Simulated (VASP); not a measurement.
# MgZr2N2 (P3m1) in VASP: single point with PBE

Aim: the single point of MgZr2N2 with PBE.

All numbers are computed with VASP 6.6.1; they aren't measurements. Logs are shortened: lines on timing, memory, paths and dates and some standing lists are left out, and cuts for length are marked.

### 1 The cell of the first run

Symmetry: P3m1, No. 156, trigonal system. The conventional cell has a = 3.234 Å, b = 3.234 Å, c = 7.786 Å, α = 90.00°, β = 90.00°, γ = 120.00°. Mg (site symmetry 3m) has 3 N at 2.22 Å within 2.9 Å. Within 3.0 Å of Zr (site symmetry 3m) lie 6 N at 2.27 to 2.28 Å. Zr (site symmetry 3m) has 3 N at 2.27 Å within 3.0 Å. Within 2.9 Å of N (site symmetry 3m) lie 3 Mg at 2.22 Å and 3 Zr at 2.28 Å. Within 3.0 Å of N (site symmetry 3m) lie 6 Zr at 2.27 Å.

### 2 Single point, PBE (atoms taken out)

INCAR reads:

```
PREC = Accurate ; ENCUT = 600
EDIFF = 1E-6 ; ISMEAR = 0
SIGMA = 0.15 ; LREAL = False
LASPH = True ; NELM = 120
ALGO = Normal ; ISIF = 2
LWAVE = False ; LCHARG = False
GGA = PE ; NBANDS = 26
GGA_COMPAT = False
```

KPOINTS reads:

```
regular mesh
0
Gamma
  4 4 2
```

POSCAR reads:

```
MgZr2N2
1.0
    3.2335095243      0.0000000000      0.0000000000
   -1.6167547621      2.8003013914      0.0000000000
    0.0000000000      0.0000000000      7.7861582376
Mg Zr N
1 2 2
Direct
    0.0000000000      0.0000000000     -0.0019042914
    0.6666666667      0.3333333333      0.6753366395
    0.3333333333      0.6666666667      0.3436416479
    0.3333333333      0.6666666667      0.8435570092
    0.0000000000      0.0000000000      0.5093689947
```

Potentials or basis: VASP PAW PBE potentials, release 64 (Mg, Zr_sv, N).

The run is started by

```
cat potpaw_PBE.64/Mg/POTCAR potpaw_PBE.64/Zr_sv/POTCAR potpaw_PBE.64/N/POTCAR > POTCAR
mpirun -np 1 vasp_std > vasp.out
```

OUTCAR:

```text
PREC = Accurate
   ENCUT = 600
   EDIFF = 1E-6
   ISMEAR = 0
   LREAL = False
   LASPH = True
   NELM = 120
   ISIF = 2
   GGA = PE

 ion  position               nearest neighbor table
   1  0.000  0.000  0.998-   4 2.22   4 2.22   4 2.22   2 3.13   2 3.13   2 3.13   3 3.27   3 3.27
                             3 3.27
   2  0.667  0.333  0.675-   5 2.27   5 2.27   5 2.27   4 2.28   4 2.28   4 2.28   1 3.13   1 3.13
                             1 3.13   3 3.19   3 3.19   3 3.19
   3  0.333  0.667  0.344-   5 2.27   5 2.27   5 2.27   2 3.19   2 3.19   2 3.19   1 3.27   1 3.27
                             1 3.27
   4  0.333  0.667  0.844-   1 2.22   1 2.22   1 2.22   2 2.28   2 2.28   2 2.28
   5  0.000  0.000  0.509-   3 2.27   3 2.27   3 2.27   2 2.27   2 2.27   2 2.27

  LATTYP: Found a hexagonal cell.
 ALAT       =     3.2335095243
 C/A-ratio  =     2.4079589620

  Lattice vectors:

 A1 = (   3.2335095243,   0.0000000000,   0.0000000000)
 A2 = (  -1.6167547621,   2.8003013914,   0.0000000000)
 A3 = (   0.0000000000,   0.0000000000,   7.7861582376)

Analysis of symmetry for initial positions (statically):
=====================================================================
 Subroutine PRICEL returns:
 Original cell was already a primitive cell.

 Routine SETGRP: Setting up the symmetry group for a
 hexagonal supercell.

 Subroutine GETGRP returns: Found  6 space group operations
 (whereof  6 operations were pure point group operations)
 out of a pool of 24 trial point group operations.

The static configuration has the point symmetry C_3v.

Analysis of symmetry for dynamics (positions and initial velocities):
=====================================================================
 Subroutine PRICEL returns:
 Original cell was already a primitive cell.

 Routine SETGRP: Setting up the symmetry group for a
 hexagonal supercell.

 Subroutine GETGRP returns: Found  6 space group operations
 (whereof  6 operations were pure point group operations)
 out of a pool of 24 trial point group operations.

The dynamic configuration has the point symmetry C_3v.

 Subroutine INISYM returns: Found  6 space group operations
 (whereof  6 operations are pure point group operations),
 and found     1 'primitive' translations

----------------------------------------------------------------------------------------

                                     Primitive cell

  volume of cell :      70.5021

  direct lattice vectors                    reciprocal lattice vectors
     3.233509524  0.000000000  0.000000000     0.309261498  0.178552209  0.000000000
[... 79 lines left out ...]
   IBRION =     -1    ionic relax: 0-MD 1-quasi-New 2-CG
   NFREE  =      0    steps in history (QN), initial steepest desc. (CG)
   ISIF   =      2    stress and relaxation
   ISYM   =      2    0-nonsym 1-usesym 2-fastsym
   POTIM  = 0.5000    time-step for ionic-motion
   TEBEG  =    0.0;   TEEND  =   0.0 temperature during run
   PSTRESS=    0.0 pullay stress
   NELECT =      36.0000    total number of electrons
   NUPDOWN=      -1.0000    fix difference up-down
   EMIN   =  10.00;   EMAX   =-10.00  energy-range for DOS
   EFERMI =   0.00;   METHOD = LEGACY
   ISMEAR =     0;   SIGMA  =   0.15  broadening in eV -4-tet -1-fermi 0-gaus
   EFERMI_NEDOS =   21; number of points for ismear=-14 and -15
   IALGO  =     38    algorithm
   IMIX   =      4    mixing-type and parameters
     AMIX     =   0.40;   BMIX     =  1.00
     AMIX_MAG =   1.60;   BMIX_MAG =  1.00
  volume/ion in A,a.u.               =      14.10        95.15
  Fermi-wavevector in a.u.,A,eV,Ry     =   1.308504  2.472713 23.295649  1.712182
  Thomas-Fermi vector in A             =   2.439166
   LORBIT       =      0    0 simple, 1 ext, 2 COOP (PROOUT), +10 PAW based schemes
   GGA     = PE    functional components
   LHFCALC =     F    Hartree Fock is set to
   AEXX    =    0.0000 exact exchange contribution
   IVDW    =     0    specifies the selected vdW correction
   LEPSILON=     F    determine dielectric tensor
   LRPA    =     F    only Hartree local field effects (RPA)
 non-spin polarized calculation
 Gauss-broadening in eV      SIGMA  =   0.15
  energy-cutoff  :      600.00
  volume of cell :       70.50
 maximum number of plane-waves:      2384
 NGX is ok and might be reduce to    28

 number of electron      35.9999999 magnetization

 Free energy of the ion-electron system (eV)
  ---------------------------------------------------
  ext. energy  EPLUGINS =         0.00000000
  ---------------------------------------------------
  free energy    TOTEN  =       -41.53632226 eV

  energy without entropy =      -41.52482011  energy(sigma->0) =      -41.53057119

 E-fermi :   8.7645     XC(G=0): -11.2742

 val. band max:        8.6131278067   @ k =   0.0000   0.0000   0.5000
 cond. band min:       8.8623186388   @ k =   0.2500   0.2500   0.0000
 fundamental gap:      0.2491908321
 Fermi energy:         8.7644681469

 k-point     1 :       0.0000    0.0000    0.0000
  band No.  band energies     occupation
      1     -40.7275      2.00000
      2     -40.3908      2.00000
      3     -19.2092      2.00000
      4     -18.4649      2.00000
      5     -18.4528      2.00000
      6     -18.4528      2.00000
[... 221 lines left out ...]
     25      13.4692      0.00000
     26      14.3772      0.00000

------------------------ aborting loop because EDIFF is reached ----------------------------------------

  FORCE on cell =-STRESS in cart. coord.  units (eV):
  Direction    XX          YY          ZZ          XY          YZ          ZX
  --------------------------------------------------------------------------------------
  -------------------------------------------------------------------------------------
  Total        0.0331961      0.0331961      0.1682471      0.0000000     -0.0000000     -0.0000000
  in kB        0.7543889      0.7543889      3.8234550      0.0000000     -0.0000000     -0.0000000
  external PRESSURE =       1.7774109 kB  Pullay stress =       0.0000000 kB

 VOLUME and BASIS-vectors are now :
 -----------------------------------------------------------------------------
  energy-cutoff  :      600.00
  volume of cell :       70.50
      direct lattice vectors                 reciprocal lattice vectors
     3.233509524  0.000000000  0.000000000     0.309261498  0.178552209  0.000000000
    -1.616754762  2.800301391  0.000000000     0.000000000  0.357104418  0.000000000
     0.000000000  0.000000000  7.786158238     0.000000000  0.000000000  0.128433044

 POSITION                                       TOTAL-FORCE (eV/Angst)
 -----------------------------------------------------------------------------------
      0.00000      0.00000      7.77133        -0.000000      0.000000      0.001580
      1.61675      0.93343      5.25828        -0.000000     -0.000000     -0.014787
     -0.00000      1.86687      2.67565         0.000000     -0.000000     -0.077767
     -0.00000      1.86687      6.56807        -0.000000      0.000000      0.012294
      0.00000      0.00000      3.96603        -0.000000      0.000000      0.078680
 -----------------------------------------------------------------------------------
    total drift:                                0.000000     -0.000000     -0.000601

  FREE ENERGIE OF THE ION-ELECTRON SYSTEM (eV)
  ---------------------------------------------------
  free  energy   TOTEN  =       -41.5363222564 eV

  energy  without entropy=      -41.5248201141  energy(sigma->0) =      -41.53057119
```

It took 33 s on 1 thread of Intel Xeon 8481C, shared host; peak memory 0.22 GiB.

Results:

```yaml
Free_energy: -41.5363 eV
Pressure: 0.2 GPa
Largest_force: 0.079 eV/Å
Band_gap_on_the_k_mesh: zero (bands 18 and 19 overlap by 0.24 eV)
```

Forces on the atoms (eV/Å):
```
Mg   0.000  0.000  0.002
Zr   0.000  0.000 -0.015
Zr   0.000  0.000 -0.078
N    0.000  0.000  0.012
N    0.000  0.000  0.079
```

Levels at points of the mesh, in eV from the Fermi level:
```
           k point  band 15  band 16  band 17  band 18  band 19  band 20  band 21  band 22
(0.00, 0.00, 0.00)    -2.90    -2.69    -2.69     0.33     0.51     0.51     1.59     2.24
(0.50, 0.00, 0.00)    -4.01    -3.05    -1.98    -0.96     0.63     1.38     3.10     3.69
(0.00, 0.00, 0.50)    -2.67    -2.67    -1.81    -0.15     0.52     0.52     1.79     2.26
(0.50, 0.00, 0.50)    -3.92    -3.07    -2.12    -0.72     0.74     1.19     3.16     3.46
```

Caveat: the k points lie up to 0.56 Å⁻¹ apart; the cell differs from its parent crystal (atoms taken out).

The gap in the log of VASP goes by the Fermi energy; the results here count the filled bands.